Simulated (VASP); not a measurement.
In: relaxation of cell and atoms with LDA

The system is In.

```xyz
1
Lattice="-1.3690 1.3690 1.3690 1.3690 -1.3690 1.3690 1.3690 1.3690 -1.3690" Properties=species:S:1:pos:R:3 pbc="T T T"
In    0.0000    0.0000    0.0000
```

This isn't the form of In at room conditions, which is tetragonal.

```json
{"Program": "VASP 6.6.1", "Task": "relaxation of cell and atoms", "Functional": "LDA", "Potentials or basis": "VASP PAW LDA potentials, release 64 (In_d)", "Cutoff": "600 eV", "k mesh": "20 × 20 × 20", "Occupations": "fermi-dirac, width 0.08 eV", "Spin": "no spin polarisation", "Target pressure": "410 GPa", "Dipole correction": "no", "Further INCAR settings": "ALGO = Normal; EDIFF = 1e-06; IBRION = 2; EDIFFG = -0.005; NSW = 32; ISIF = 3"}
```

```
Relaxed volume                                             : 10.30 Å³/atom
Relaxed cell                                               : a = 2.374 Å, b = 2.374 Å, c = 2.374 Å, α = 109.47°, β = 109.47°, γ = 109.47°
Space group after relaxing (to 0.1 Å)                      : Im-3m (No. 229)
Energy change on relaxing (the run minimises the enthalpy) : -97.1 meV/atom
Ionic steps                                                : 3
Pressure after relaxing                                    : 409.9 GPa
Band gap on the k mesh                                     : zero (an odd number of electrons rules out a gap without spin polarisation)
```

Step by step:
| step | energy change (eV) | largest force (eV/Å) | pressure (GPa) | volume (Å³) |
| --- | --- | --- | --- | --- |
| 1 | 0.0000 | 0.0000 | 415.31 | 10.26 |
| 2 | -1.2197 | 0.0000 | 347.37 | 10.78 |
| 3 | -0.0971 | 0.0000 | 409.93 | 10.30 |

Final structure:
```
In
1.0
    -1.37072    1.37072    1.37072
     1.37072   -1.37072    1.37072
     1.37072    1.37072   -1.37072
In
1
Direct
  0.00000 0.00000 0.00000
```

Levels at points of the mesh, in eV from the Fermi level:
| k point | band 4 | band 5 | band 6 | band 7 | band 8 | band 9 |
| --- | --- | --- | --- | --- | --- | --- |
| (0.00, 0.00, 0.00) | -19.77 | -17.64 | -17.64 | 12.10 | 12.10 | 12.10 |
| (0.50, 0.00, 0.00) | -17.47 | -16.06 | -10.03 | -3.50 | 7.09 | 10.25 |
| (0.50, 0.50, 0.50) | -16.45 | -16.45 | -0.34 | -0.34 | -0.34 | 8.36 |

It took 96 s on 1 thread of Oxide Virtual Turin-like Processor (shared host), peak memory 0.12 GiB.

Caveat: the cell is relaxed towards a set pressure, so the run minimises the enthalpy, not the energy; spin-orbit coupling is left out, which moves the levels of the heavy elements.
